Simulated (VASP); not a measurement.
# ZrC (Fm-3m) in VASP: notebook

The runs below take ZrC through single point, with r2SCAN.

All numbers are computed with VASP 6.6.1; they aren't measurements. Logs are shortened: lines on timing, memory, paths and dates and some standing lists are left out, and cuts for length are marked.

### Step 1. The cell of the first run

Symmetry: Fm-3m, No. 225, cubic system. The conventional cell has a = 4.712 Å, b = 4.712 Å, c = 4.712 Å, α = 90.00°, β = 90.00°, γ = 90.00°. Zr (site symmetry m-3m) has 6 C at 2.36 Å within 3.1 Å. Within 3.1 Å of C (site symmetry m-3m) lie 6 Zr at 2.36 Å.

### Step 2. Single point, r2SCAN

Contents of POSCAR:

```
ZrC
1.0
    0.0000000000      2.3558747651      2.3558747651
    2.3558747651      0.0000000000      2.3558747651
    2.3558747651      2.3558747651      0.0000000000
Zr C
1 1
Direct
    0.5000000000      0.5000000000      0.5000000000
    0.0000000000      0.0000000000      0.0000000000
```

Contents of INCAR.step1:

```
SYSTEM = ZrC
ALGO = Normal
EDIFF = 1E-4
ENCUT = 520
GGA = PE
ISMEAR = 0
LASPH = .TRUE.
LCHARG = .FALSE.
LREAL = .FALSE.
LWAVE = .TRUE.
NBANDS = 15
NELM = 100
PREC = Accurate
SIGMA = 0.1
```

Contents of INCAR.step2:

```
SYSTEM = ZrC
ALGO = Normal
EDIFF = 1E-6
ENCUT = 520
ISIF = 2
ISMEAR = 0
ISTART = 1
LASPH = .TRUE.
LCHARG = .TRUE.
LELF = .TRUE.
LMIXTAU = .TRUE.
LREAL = .FALSE.
LVHAR = .TRUE.
LWAVE = .FALSE.
METAGGA = R2SCAN
NBANDS = 15
NELM = 100
PREC = Accurate
SIGMA = 0.1
```

Contents of KPOINTS:

```
k-points
0
G
  16 16 16
  0 0 0
```

Potentials or basis: VASP PAW PBE potentials, release 64 (Zr_sv, C).

Command:

```
$ cat potpaw_PBE.64/Zr_sv/POTCAR potpaw_PBE.64/C/POTCAR > POTCAR
$ cp INCAR.step1 INCAR
$ mpirun -np 1 vasp_std > vasp.out
$ cp INCAR.step2 INCAR
$ mpirun -np 1 vasp_std > vasp.out
```

OUTCAR:

```text
SYSTEM = ZrC
   EDIFF = 1E-6
   ENCUT = 520
   ISIF = 2
   ISMEAR = 0
   ISTART = 1
   LASPH = .TRUE.
   LREAL = .FALSE.
   METAGGA = R2SCAN
   NELM = 100
   PREC = Accurate

 ion  position               nearest neighbor table
   1  0.500  0.500  0.500-   2 2.36   2 2.36   2 2.36   2 2.36   2 2.36   2 2.36
   2  0.000  0.000  0.000-   1 2.36   1 2.36   1 2.36   1 2.36   1 2.36   1 2.36

  LATTYP: Found a face centered cubic cell.
 ALAT       =     4.7117495302

  Lattice vectors:

 A1 = (   0.0000000000,   2.3558747651,   2.3558747651)
 A2 = (   2.3558747651,   0.0000000000,   2.3558747651)
 A3 = (   2.3558747651,   2.3558747651,   0.0000000000)

Analysis of symmetry for initial positions (statically):
=====================================================================
 Subroutine PRICEL returns:
 Original cell was already a primitive cell.

 Routine SETGRP: Setting up the symmetry group for a
 face centered cubic supercell.

 Subroutine GETGRP returns: Found 48 space group operations
 (whereof 48 operations were pure point group operations)
 out of a pool of 48 trial point group operations.

The static configuration has the point symmetry O_h .

Analysis of symmetry for dynamics (positions and initial velocities):
=====================================================================
 Subroutine PRICEL returns:
 Original cell was already a primitive cell.

 Routine SETGRP: Setting up the symmetry group for a
 face centered cubic supercell.

 Subroutine GETGRP returns: Found 48 space group operations
 (whereof 48 operations were pure point group operations)
 out of a pool of 48 trial point group operations.

The dynamic configuration has the point symmetry O_h .

 Subroutine INISYM returns: Found 48 space group operations
 (whereof 48 operations are pure point group operations),
 and found     1 'primitive' translations

----------------------------------------------------------------------------------------

                                     Primitive cell

  volume of cell :      26.1509

  direct lattice vectors                    reciprocal lattice vectors
     0.000000000  2.355874765  2.355874765    -0.212235390  0.212235390  0.212235390
     2.355874765  0.000000000  2.355874765     0.212235390 -0.212235390  0.212235390
     2.355874765  2.355874765  0.000000000     0.212235390  0.212235390 -0.212235390

  length of vectors
     3.331710044  3.331710044  3.331710044     0.367602479  0.367602479  0.367602479

  position of ions in fractional coordinates (direct lattice)
[... 90 lines left out ...]
   NELECT =      16.0000    total number of electrons
   NUPDOWN=      -1.0000    fix difference up-down
   EMIN   =  10.00;   EMAX   =-10.00  energy-range for DOS
   EFERMI =   0.00;   METHOD = LEGACY
   ISMEAR =     0;   SIGMA  =   0.10  broadening in eV -4-tet -1-fermi 0-gaus
   EFERMI_NEDOS =   21; number of points for ismear=-14 and -15
   IALGO  =     38    algorithm
   IMIX   =      4    mixing-type and parameters
     AMIX     =   0.40;   BMIX     =  1.00
     AMIX_MAG =   1.60;   BMIX_MAG =  1.00
  volume/ion in A,a.u.               =      13.08        88.24
  Fermi-wavevector in a.u.,A,eV,Ry     =   1.389801  2.626343 26.280291  1.931547
  Thomas-Fermi vector in A             =   2.513797
   LORBIT       =      0    0 simple, 1 ext, 2 COOP (PROOUT), +10 PAW based schemes
   METAGGA = R2SCAN    functional components
   LHFCALC =     F    Hartree Fock is set to
   AEXX    =    0.0000 exact exchange contribution
   IVDW    =     0    specifies the selected vdW correction
   LEPSILON=     F    determine dielectric tensor
   LRPA    =     F    only Hartree local field effects (RPA)
 non-spin polarized calculation
 Gauss-broadening in eV      SIGMA  =   0.10
  energy-cutoff  :      520.00
  volume of cell :       26.15
 maximum number of plane-waves:       725
 NGX is ok and might be reduce to    28

 number of electron      16.0000000 magnetization

 Free energy of the ion-electron system (eV)
  ---------------------------------------------------
  ext. energy  EPLUGINS =         0.00000000
  ---------------------------------------------------
  free energy    TOTEN  =       -34.72488521 eV

  energy without entropy =      -34.72313513  energy(sigma->0) =      -34.72401017

 E-fermi :   9.5699     XC(G=0): -12.9033

 val. band max:        9.5628763746   @ k =   0.5000   0.5000   0.0000
 cond. band min:       9.5812165111   @ k =  -0.0625   0.0625   0.0000
 fundamental gap:      0.0183401365
 Fermi energy:         9.5698905939

 k-point     1 :       0.0000    0.0000    0.0000
  band No.  band energies     occupation
      1     -40.2881      2.00000
      2     -17.2946      2.00000
      3     -17.2946      2.00000
      4     -17.2946      2.00000
      5      -2.4469      2.00000
      6      10.4871      0.00000
      7      10.4871      0.00000
      8      10.4871      0.00000
      9      10.8768      0.00000
     10      10.8768      0.00000
     11      10.8768      0.00000
     12      12.5087      0.00000
     13      12.5087      0.00000
     14      17.4278      0.00000
[... 401 lines left out ...]
      2     -17.3790      2.00000
      3     -17.3167      2.00000
      4     -17.2958      2.00000
      5      -2.2101      2.00000
      6       9.1528      2.00000
      7       9.3368      1.99902
      8       9.5812      0.87275
      9      11.0235      0.00000
     10      11.6244      0.00000
     11      11.6618      0.00000
     12      13.1580      0.00000
     13      14.0411      0.00000
     14      17.9605      0.00000
     15      21.3206      0.00000

 [... further k-points ...]

------------------------ aborting loop because EDIFF is reached ----------------------------------------

  FORCE on cell =-STRESS in cart. coord.  units (eV):
  Direction    XX          YY          ZZ          XY          YZ          ZX
  --------------------------------------------------------------------------------------
  -------------------------------------------------------------------------------------
  Total        0.0291458      0.0291458      0.0291458      0.0000000     -0.0000000     -0.0000000
  in kB        1.7856644      1.7856644      1.7856644      0.0000000     -0.0000000     -0.0000000
  external PRESSURE =       1.7856644 kB  Pullay stress =       0.0000000 kB

 VOLUME and BASIS-vectors are now :
 -----------------------------------------------------------------------------
  energy-cutoff  :      520.00
  volume of cell :       26.15
      direct lattice vectors                 reciprocal lattice vectors
     0.000000000  2.355874765  2.355874765    -0.212235390  0.212235390  0.212235390
     2.355874765  0.000000000  2.355874765     0.212235390 -0.212235390  0.212235390
     2.355874765  2.355874765  0.000000000     0.212235390  0.212235390 -0.212235390

 POSITION                                       TOTAL-FORCE (eV/Angst)
 -----------------------------------------------------------------------------------
      2.35587      2.35587      2.35587        -0.000000      0.000000     -0.000000
      0.00000      0.00000      0.00000         0.000000     -0.000000      0.000000
 -----------------------------------------------------------------------------------
    total drift:                                0.000000      0.000000      0.000000

  FREE ENERGIE OF THE ION-ELECTRON SYSTEM (eV)
  ---------------------------------------------------
  free  energy   TOTEN  =       -34.7248852064 eV

  energy  without entropy=      -34.7231351264  energy(sigma->0) =      -34.72401017
```

OUTCAR.step1:

```text
SYSTEM = ZrC
   EDIFF = 1E-4
   ENCUT = 520
   GGA = PE
   ISMEAR = 0
   LASPH = .TRUE.
   LREAL = .FALSE.
[... 653 lines left out ...]
      2.35587      2.35587      2.35587        -0.000000      0.000000     -0.000000
      0.00000      0.00000      0.00000         0.000000     -0.000000      0.000000
 -----------------------------------------------------------------------------------
    total drift:                                0.000000      0.000000      0.000000

  FREE ENERGIE OF THE ION-ELECTRON SYSTEM (eV)
  ---------------------------------------------------
  free  energy   TOTEN  =       -19.4622280239 eV

  energy  without entropy=      -19.4602807064  energy(sigma->0) =      -19.46125437
```

OSZICAR.step1:

```text
N       E                     dE             d eps       ncg     rms          rms(c)
DAV:   1     0.100259732639E+03    0.10026E+03   -0.85946E+03  4358   0.108E+03
DAV:   2    -0.166679015767E+02   -0.11693E+03   -0.10942E+03  5505   0.288E+02
DAV:   3    -0.227890875200E+02   -0.61212E+01   -0.60812E+01  7128   0.555E+01
DAV:   4    -0.229408271195E+02   -0.15174E+00   -0.15164E+00  5386   0.617E+00
DAV:   5    -0.229423460532E+02   -0.15189E-02   -0.15189E-02  5736   0.575E-01    0.201E+01
DAV:   6    -0.195814297941E+02    0.33609E+01   -0.64198E+00  5107   0.227E+01    0.694E+00
DAV:   7    -0.194778997873E+02    0.10353E+00   -0.64788E-01  5009   0.593E+00    0.607E+00
DAV:   8    -0.195034874882E+02   -0.25588E-01   -0.35277E-01  5211   0.460E+00    0.519E+00
DAV:   9    -0.194634820336E+02    0.40005E-01   -0.66799E-02  4798   0.187E+00    0.965E-01
DAV:  10    -0.194622298786E+02    0.12522E-02   -0.65404E-03  5673   0.658E-01    0.854E-02
DAV:  11    -0.194622280239E+02    0.18547E-05   -0.17319E-04  4783   0.126E-01
   1 F= -.19462228E+02 E0= -.19461254E+02  d E =-.194732E-02
```

It took 2.3 min on 1 thread of Intel Xeon 8481C, shared host; peak memory 0.21 GiB.

What came out:

```yaml
Free_energy: -34.7249 eV
Pressure: 0.2 GPa
Band_gap_on_the_k_mesh: zero (bands 8 and 9 overlap by 1.32 eV)
```

Levels at points of the mesh, in eV from the Fermi level:
```csv
k point,band 6,band 7,band 8,band 9,band 10,band 11
"(0.00, 0.00, 0.00)",0.92,0.92,0.92,1.31,1.31,1.31
"(0.50, 0.00, 0.00)",-5.45,-3.09,-3.09,4.77,4.77,5.66
"(0.50, 0.50, 0.00)",-2.22,-1.61,-0.01,-0.01,4.58,5.93
```

Caveat: the PAW data sets were made with another functional, which shifts forces and pressure a little.

### Step 3. Single point, r2SCAN (13.47 Å³/atom)

This run uses another cell than the first one, of 13.47 Å³/atom.

Contents of POSCAR:

```
ZrC
1.0
    0.0000000000      2.3792017749      2.3792017749
    2.3792017749      0.0000000000      2.3792017749
    2.3792017749      2.3792017749      0.0000000000
Zr C
1 1
Direct
    0.5000000000      0.5000000000      0.5000000000
    0.0000000000      0.0000000000      0.0000000000
```

Contents of INCAR.step1:

```
SYSTEM = ZrC
  ALGO = Normal
  EDIFF = 1E-4
  ENCUT = 520
  GGA = PE
  ISMEAR = 0
  LASPH = .True.
  LCHARG = .False.
  LREAL = .False.
  LWAVE = .True.
  NBANDS = 15
  NELM = 80
  PREC = Accurate
  SIGMA = 0.1
```

Contents of INCAR.step2:

```
SYSTEM = ZrC
  ALGO = Normal
  EDIFF = 1E-7
  ENCUT = 520
  ISIF = 2
  ISMEAR = 0
  ISTART = 1
  LASPH = .True.
  LCHARG = .True.
  LELF = .True.
  LMIXTAU = .True.
  LREAL = .False.
  LVHAR = .True.
  LWAVE = .False.
  METAGGA = R2SCAN
  NBANDS = 15
  NELM = 80
  PREC = Accurate
  SIGMA = 0.1
```

Contents of KPOINTS:

```
k-points
0
Gamma
  16 16 16
  0 0 0
```

Potentials or basis: VASP PAW PBE potentials, release 64 (Zr_sv, C).

Command:

```
$ cat potpaw_PBE.64/Zr_sv/POTCAR potpaw_PBE.64/C/POTCAR > POTCAR
$ cp INCAR.step1 INCAR
$ mpirun -np 1 vasp_std > vasp.out
$ cp INCAR.step2 INCAR
$ mpirun -np 1 vasp_std > vasp.out
```

Wall time 2.5 min (1 thread of Intel Xeon 8481C, shared host); peak memory 0.21 GiB.

Results (log left out):

```
Free energy            : -34.7099 eV
Pressure               : -6.2 GPa
Band gap on the k mesh : zero (bands 8 and 9 overlap by 1.28 eV)
```

Levels at points of the mesh, in eV from the Fermi level:
```
           k point  band 4  band 5  band 6  band 7  band 8  band 9  band 10  band 11  band 12  band 13
(0.00, 0.00, 0.00)  -27.00  -11.91    0.91    0.91    0.91    1.29     1.29     1.29     2.85     2.85
(0.50, 0.00, 0.00)  -27.07   -8.98   -5.33   -2.99   -2.99    4.60     4.60     5.47     6.80    10.22
(0.50, 0.50, 0.00)  -27.26  -10.75   -2.27   -1.52   -0.04   -0.04     4.42     5.71     5.71     7.85
```

Caveat: the cell stands under tension; the PAW data sets were made with another functional, which shifts forces and pressure a little.

The gap in the log of VASP goes by the Fermi energy; the results here count the filled bands.